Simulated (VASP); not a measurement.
A run of VASP 6.6.1:

File INCAR:

```
PREC = Accurate
ENCUT = 520
EDIFF = 1E-6
ISMEAR = 0
SIGMA = 0.1
LREAL = F
LASPH = T
NELM = 80
ALGO = Normal
ISIF = 2
LWAVE = F
LCHARG = F
GGA = PE
NBANDS = 28
```

Contents of KPOINTS:

```
Automatic mesh
0
Gamma
  12 12 8
```

POSCAR

```
Sc2GaS
1.0
    3.5811080180      0.0000000000      0.0000000000
    0.0000000000      3.5811080180      0.0000000000
    0.0000000000      0.0000000000      7.6996622807
Sc Ga S
2 1 1
Direct
    0.5000000000      0.0000000000      0.2270761367
    0.0000000000      0.5000000000      0.7729238633
    0.0000000000      0.0000000000      0.5000000000
    0.5000000000      0.5000000000      0.0000000000
```

Potentials or basis: VASP PAW PBE potentials, release 64 (Sc_sv, Ga_d, S).

Command:

```console
$ cat potpaw_PBE.64/Sc_sv/POTCAR potpaw_PBE.64/Ga_d/POTCAR potpaw_PBE.64/S/POTCAR > POTCAR
$ mpirun -np 1 vasp_std > vasp.out
```

Hardware: 1 thread of AMD EPYC (Zen 3), with other jobs on the host.

Problem. Estimate the wall time of this run.

Solution. Wall time 8 min on 1 thread of AMD EPYC (Zen 3), with other jobs on the host, peak memory 0.45 GiB. Counts: scf iterations 13, k points 140.
